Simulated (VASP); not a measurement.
# PIr (Pm-3m) in VASP: relaxation of cell and atoms with PBE

Aim: the relaxation of cell and atoms of PIr with PBE.

Everything below comes from runs of VASP 6.6.1. Logs are shortened: lines on timing, memory, paths and dates and some standing lists are left out, and cuts for length are marked.

### 1 The cell of the first run

It takes space group Pm-3m (No. 221, cubic). The conventional cell has a = 3.456 Å, b = 3.456 Å, c = 3.456 Å, α = 90.00°, β = 90.00°, γ = 90.00°. Within 3.9 Å of P (site symmetry m-3m) lie 8 Ir at 2.99 Å and 6 P at 3.46 Å. Ir (site symmetry m-3m) has 8 P at 2.99 Å and 6 Ir at 3.46 Å within 3.9 Å.

The cell was generated, and may not be a known phase.

### 2 Relaxation of cell and atoms, PBE

File INCAR:

```
SYSTEM = PIr
  PREC = Accurate
  ENCUT = 500
  EDIFF = 1E-7
  ISMEAR = 0
  SIGMA = 0.1
  LREAL = .False.
  LASPH = .True.
  NELM = 120
  ALGO = Normal
  ISIF = 3
  LWAVE = .False.
  LCHARG = .False.
  GGA = PE
  IBRION = 2
  NSW = 90
  EDIFFG = -0.04
  GGA_COMPAT = .False.
  NELMIN = 4
```

File KPOINTS:

```
regular mesh
0
Gamma
  6 6 6
  0 0 0
```

File POSCAR:

```
PIr
1.0
    3.4564224000      0.0000000000      0.0000000000
    0.0000000000      3.4564224000      0.0000000000
    0.0000000000      0.0000000000      3.4564224000
P Ir
1 1
Direct
    0.5000000000      0.5000000000      0.5000000000
    0.0000000000      0.0000000000      0.0000000000
```

Potentials or basis: VASP PAW PBE potentials, release 64 (P, Ir).

Launch:

```console
cat potpaw_PBE.64/P/POTCAR potpaw_PBE.64/Ir/POTCAR > POTCAR
mpirun -np 1 vasp_std > vasp.out
```

OUTCAR:

```text
SYSTEM = PIr
   PREC = Accurate
   ENCUT = 500
   EDIFF = 1E-7
   ISMEAR = 0
   LREAL = .False.
   LASPH = .True.
   NELM = 120
   ISIF = 3
   GGA = PE
   IBRION = 2
   NSW = 90
   EDIFFG = -0.04
   NELMIN = 4

 ion  position               nearest neighbor table
   1  0.500  0.500  0.500-   2 2.99   2 2.99   2 2.99   2 2.99   2 2.99   2 2.99   2 2.99   2 2.99

   2  0.000  0.000  0.000-   1 2.99   1 2.99   1 2.99   1 2.99   1 2.99   1 2.99   1 2.99   1 2.99

  LATTYP: Found a simple cubic cell.
 ALAT       =     3.4564224000

  Lattice vectors:

 A1 = (   3.4564224000,   0.0000000000,   0.0000000000)
 A2 = (   0.0000000000,   3.4564224000,   0.0000000000)
 A3 = (   0.0000000000,   0.0000000000,   3.4564224000)

Analysis of symmetry for initial positions (statically):
=====================================================================
 Subroutine PRICEL returns:
 Original cell was already a primitive cell.

 Routine SETGRP: Setting up the symmetry group for a
 simple cubic supercell.

 Subroutine GETGRP returns: Found 48 space group operations
 (whereof 48 operations were pure point group operations)
 out of a pool of 48 trial point group operations.

The static configuration has the point symmetry O_h .

Analysis of symmetry for dynamics (positions and initial velocities):
=====================================================================
 Subroutine PRICEL returns:
 Original cell was already a primitive cell.

 Routine SETGRP: Setting up the symmetry group for a
 simple cubic supercell.

 Subroutine GETGRP returns: Found 48 space group operations
 (whereof 48 operations were pure point group operations)
 out of a pool of 48 trial point group operations.

The dynamic configuration has the point symmetry O_h .

 Subroutine INISYM returns: Found 48 space group operations
 (whereof 48 operations are pure point group operations),
 and found     1 'primitive' translations

----------------------------------------------------------------------------------------

                                     Primitive cell

  volume of cell :      41.2934

  direct lattice vectors                    reciprocal lattice vectors
     3.456422400  0.000000000  0.000000000     0.289316491  0.000000000  0.000000000
     0.000000000  3.456422400  0.000000000     0.000000000  0.289316491  0.000000000
     0.000000000  0.000000000  3.456422400     0.000000000  0.000000000  0.289316491

  length of vectors
     3.456422400  3.456422400  3.456422400     0.289316491  0.289316491  0.289316491

  position of ions in fractional coordinates (direct lattice)
     0.500000000  0.500000000  0.500000000
     0.000000000  0.000000000  0.000000000

  ion indices of the primitive-cell ions
   primitive index   ion index
                 1           1
                 2           2

----------------------------------------------------------------------------------------

 KPOINTS: regular mesh

Automatic generation of k-mesh.
 Grid dimensions read from file:
 generate k-points for:    6    6    6

 Generating k-lattice:

  Cartesian coordinates                     Fractional coordinates (reciprocal lattice)
     0.048219415  0.000000000  0.000000000     0.166666667  0.000000000  0.000000000
     0.000000000  0.048219415  0.000000000     0.000000000  0.166666667  0.000000000
     0.000000000  0.000000000  0.048219415     0.000000000  0.000000000  0.166666667

  Length of vectors
     0.048219415  0.048219415  0.048219415

  Shift w.r.t. Gamma in fractional coordinates (k-lattice)
     0.000000000  0.000000000  0.000000000

 Subroutine IBZKPT returns following result:
 ===========================================

 Found     20 irreducible k-points:

 Following reciprocal coordinates:
            Coordinates               Weight
  0.000000  0.000000  0.000000      1.000000
  0.166667  0.000000  0.000000      6.000000
  0.333333  0.000000  0.000000      6.000000
  0.500000  0.000000  0.000000      3.000000
  0.166667  0.166667  0.000000     12.000000
  0.333333  0.166667  0.000000     24.000000
[... 12 lines left out ...]
  0.500000  0.500000  0.333333      6.000000
  0.500000  0.500000  0.500000      1.000000
   k-points           NKPTS =     20   k-points in BZ     NKDIM =     20   number of bands    NBANDS=     11
   number of dos      NEDOS =    301   number of ions     NIONS =      2
   total plane-waves  NPLWV =  21952
   dimension x,y,z NGX =    28 NGY =   28 NGZ =   28
   dimension x,y,z NGXF=    56 NGYF=   56 NGZF=   56
   ions per type =               1   1
   NGX,Y,Z   is equivalent  to a cutoff of  13.47, 13.47, 13.47 a.u.
   NGXF,Y,Z  is equivalent  to a cutoff of  26.93, 26.93, 26.93 a.u.
 SYSTEM =  PIr
   PREC   = accura    normal or accurate (medium, high low for compatibility)
   ISTART =      0    job   : 0-new  1-cont  2-samecut
   ICHARG =      2    charge: 1-file 2-atom 10-const
   ISPIN  =      1    spin polarized calculation?
   LNONCOLLINEAR =      F non collinear calculations
   LSORBIT =      F    spin-orbit coupling
   LASPH  =      T    aspherical Exc in radial PAW
   ENCUT  =  500.0 eV  36.75 Ry    6.06 a.u.   6.30  6.30  6.30*2*pi/ulx,y,z
   NELM   =    120;   NELMIN=  4; NELMDL= -5     # of ELM steps
   EDIFF  = 0.1E-06   stopping-criterion for ELM
   LREAL  =      F    real-space projection
   EDIFFG = -.4E-01   stopping-criterion for IOM
   NSW    =     90    number of steps for IOM
   IBRION =      2    ionic relax: 0-MD 1-quasi-New 2-CG
   NFREE  =      1    steps in history (QN), initial steepest desc. (CG)
   ISIF   =      3    stress and relaxation
   ISYM   =      2    0-nonsym 1-usesym 2-fastsym
   POTIM  = 0.5000    time-step for ionic-motion
   TEBEG  =    0.0;   TEEND  =   0.0 temperature during run
   PSTRESS=    0.0 pullay stress
   NELECT =      14.0000    total number of electrons
   NUPDOWN=      -1.0000    fix difference up-down
   EMIN   =  10.00;   EMAX   =-10.00  energy-range for DOS
   EFERMI =   0.00;   METHOD = LEGACY
   ISMEAR =     0;   SIGMA  =   0.10  broadening in eV -4-tet -1-fermi 0-gaus
   EFERMI_NEDOS =   21; number of points for ismear=-14 and -15
   IALGO  =     38    algorithm
   IMIX   =      4    mixing-type and parameters
     AMIX     =   0.40;   BMIX     =  1.00
     AMIX_MAG =   1.60;   BMIX_MAG =  1.00
  volume/ion in A,a.u.               =      20.65       139.33
  Fermi-wavevector in a.u.,A,eV,Ry     =   1.141539  2.157196 17.729901  1.303111
  Thomas-Fermi vector in A             =   2.278239
   LORBIT       =      0    0 simple, 1 ext, 2 COOP (PROOUT), +10 PAW based schemes
   GGA     = PE    functional components
   LHFCALC =     F    Hartree Fock is set to
   AEXX    =    0.0000 exact exchange contribution
   IVDW    =     0    specifies the selected vdW correction
   LEPSILON=     F    determine dielectric tensor
   LRPA    =     F    only Hartree local field effects (RPA)
 conjugate gradient relaxation of ions
 non-spin polarized calculation
 Gauss-broadening in eV      SIGMA  =   0.10
  energy-cutoff  :      500.00
  volume of cell :       41.29
 maximum number of plane-waves:      1068
 NGX is ok and might be reduce to    28
   NGX = 13   NGY = 13   NGZ = 13

--------------------------------------- Ionic step        1  -------------------------------------------

 number of electron      14.0000000 magnetization

 Free energy of the ion-electron system (eV)
  ---------------------------------------------------
  ext. energy  EPLUGINS =         0.00000000
  ---------------------------------------------------
  free energy    TOTEN  =       -11.75203942 eV

  energy without entropy =      -11.72677233  energy(sigma->0) =      -11.73940587

 E-fermi :   5.0873     XC(G=0): -10.8902

 val. band max:        5.0851931104   @ k =   0.5000   0.1667   0.0000
 cond. band min:       5.0916394073   @ k =   0.5000   0.0000   0.0000
 fundamental gap:      0.0064462969
 Fermi energy:         5.0873000845

 k-point     1 :       0.0000    0.0000    0.0000
  band No.  band energies     occupation
      1      -6.4745      2.00000
      2       2.4210      2.00000
      3       2.4210      2.00000
      4       4.3204      2.00000
      5       4.3204      2.00000
      6       4.3204      2.00000
      7       5.1293      0.55270
      8       5.1293      0.55270
      9       5.1293      0.55270
     10       6.0397      0.00000
     11      13.3208      0.00000

 k-point     2 :       0.1667    0.0000    0.0000
  band No.  band energies     occupation
      1      -6.1982      2.00000
      2       1.8941      2.00000
      3       2.5109      2.00000
      4       3.6227      2.00000
      5       3.6227      2.00000
      6       3.9490      2.00000
      7       4.3541      2.00000
      8       6.0494      0.00000
      9       6.0494      0.00000
     10       7.7314      0.00000
     11      12.9278      0.00000
[... 380 lines left out ...]
 POSITION                                       TOTAL-FORCE (eV/Angst)
 -----------------------------------------------------------------------------------
      1.51485      1.51485      1.51485         0.000000      0.000000      0.000000
      0.00000      0.00000      0.00000        -0.000000     -0.000000      0.000000
 -----------------------------------------------------------------------------------
    total drift:                               -0.000000      0.000000     -0.000000

  FREE ENERGIE OF THE ION-ELECTRON SYSTEM (eV)
  ---------------------------------------------------
  free  energy   TOTEN  =       -13.8866587685 eV

  energy  without entropy=      -13.8715545545  energy(sigma->0) =      -13.87910666

--------------------------------------- Ionic step        5  -------------------------------------------

 number of electron      14.0000000 magnetization

 Free energy of the ion-electron system (eV)
  ---------------------------------------------------
  ext. energy  EPLUGINS =         0.00000000
  ---------------------------------------------------
  free energy    TOTEN  =       -13.88812019 eV

  energy without entropy =      -13.87248638  energy(sigma->0) =      -13.88030329

 E-fermi :  10.7826     XC(G=0): -12.9246

 val. band max:       10.7543767327   @ k =   0.5000   0.5000   0.5000
 cond. band min:      10.8024959699   @ k =   0.5000   0.1667   0.1667
 fundamental gap:      0.0481192371
 Fermi energy:        10.7826301963

 k-point     1 :       0.0000    0.0000    0.0000
  band No.  band energies     occupation
      1      -4.4603      2.00000
      2       5.2717      2.00000
      3       5.2717      2.00000
      4       9.0812      2.00000
      5       9.0812      2.00000
      6       9.0812      2.00000
      7      10.3725      2.00000
      8      10.3725      2.00000
      9      10.3725      2.00000
     10      14.9096      0.00000
     11      19.4859      0.00000

 k-point     2 :       0.1667    0.0000    0.0000
  band No.  band energies     occupation
      1      -3.9895      2.00000
      2       4.9036      2.00000
      3       5.4565      2.00000
      4       7.8766      2.00000
      5       7.8766      2.00000
      6       9.1597      2.00000
      7       9.2122      2.00000
      8      11.9191      0.00000
      9      11.9191      0.00000
     10      16.3349      0.00000
     11      18.4391      0.00000
[... 272 lines left out ...]
 POSITION                                       TOTAL-FORCE (eV/Angst)
 -----------------------------------------------------------------------------------
      1.51042      1.51042      1.51042         0.000000      0.000000      0.000000
      0.00000      0.00000      0.00000        -0.000000     -0.000000      0.000000
 -----------------------------------------------------------------------------------
    total drift:                               -0.000000      0.000000     -0.000000

  FREE ENERGIE OF THE ION-ELECTRON SYSTEM (eV)
  ---------------------------------------------------
  free  energy   TOTEN  =       -13.8881201914 eV

  energy  without entropy=      -13.8724863839  energy(sigma->0) =      -13.88030329

 reached required accuracy - stopping structural energy minimisation
```

It took 62 s on 1 thread of Intel Xeon 8481C, shared host; peak memory 0.17 GiB.

What came out:

```
Free energy                           : -13.8881 eV
Relaxed volume                        : 13.78 Å³/atom
Relaxed cell                          : a = 3.021 Å, b = 3.021 Å, c = 3.021 Å, α = 90.00°, β = 90.00°, γ = 90.00°
Space group after relaxing (to 0.1 Å) : Pm-3m (No. 221)
Energy gained by relaxing             : 1068.0 meV/atom
Ionic steps                           : 5
Pressure after relaxing               : 0.0 GPa
Band gap on the k mesh                : zero (bands 7 and 8 overlap by 2.14 eV)
```

The path:
```tsv
step	energy change (eV)	largest force (eV/Å)	pressure (GPa)	volume (Å³)
1	0.0000	0.0000	-32.90	41.29
2	-0.0955	0.0000	128.99	20.79
3	-2.1266	0.0000	-4.73	28.20
4	-2.1346	0.0000	-1.88	27.81
5	-2.1361	0.0000	-0.01	27.57
```

Final structure:
```cif
data_structure
_symmetry_space_group_name_H-M 'P 1'
_symmetry_Int_Tables_number 1
_cell_length_a 3.0208
_cell_length_b 3.0208
_cell_length_c 3.0208
_cell_angle_alpha 90.000
_cell_angle_beta 90.000
_cell_angle_gamma 90.000
_cell_volume 27.57
loop_
_atom_site_label
_atom_site_type_symbol
_atom_site_fract_x
_atom_site_fract_y
_atom_site_fract_z
_atom_site_occupancy
P1 P 0.50000 0.50000 0.50000 1
Ir1 Ir 0.00000 0.00000 0.00000 1
```

Caveat: the volume moved by over 15 % at a fixed basis, so the end points are rough; spin-orbit coupling is left out, which moves the levels of the heavy elements.

The gap in the log of VASP goes by the Fermi energy; the results here count the filled bands.